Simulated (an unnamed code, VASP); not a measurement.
# One calculation of CoBi, two programs

```
CELL_PARAMETERS angstrom
0.00000 2.70033 2.70033
2.70033 0.00000 2.70033
2.70033 2.70033 0.00000
ATOMIC_POSITIONS crystal
Co 0.98519 0.01481 0.01481
Bi 0.50000 0.50000 0.50000
```

Alike in both runs: task single point; functional PBE; k mesh 13 × 13 × 13; occupations fermi-dirac, width 0.05 eV; collinear spin.

|  | VASP | unnamed code |
| --- | --- | --- |
| version | VASP 6.6.1 | unnamed code |
| potentials or method | VASP PAW PBE potentials, release 64 (Co, Bi_d), cutoff 600 eV | all-electron LAPW, scalar-relativistic |

```tsv
	VASP	unnamed code	unnamed code less VASP
pressure (GPa)	0.2	0.3	+0.09
traceless stress, the component that is largest in VASP (GPa)	0.62	0.61	-0.004
rms of the force components (eV/Å)	0.145	0.145	+0.0003
net moment per atom (μB)	0.26	0.27	+0.007
size of the moment on the site where the two differ most (μB)	0.57	0.59	+0.023
```

Site moments also hang on the region over which each program counts them. Atom by atom the forces differ by 0.000 eV/Å (rms over components). The unnamed code ran all-electron here, and VASP with PAW potentials.

Neither program's run includes spin-orbit coupling.
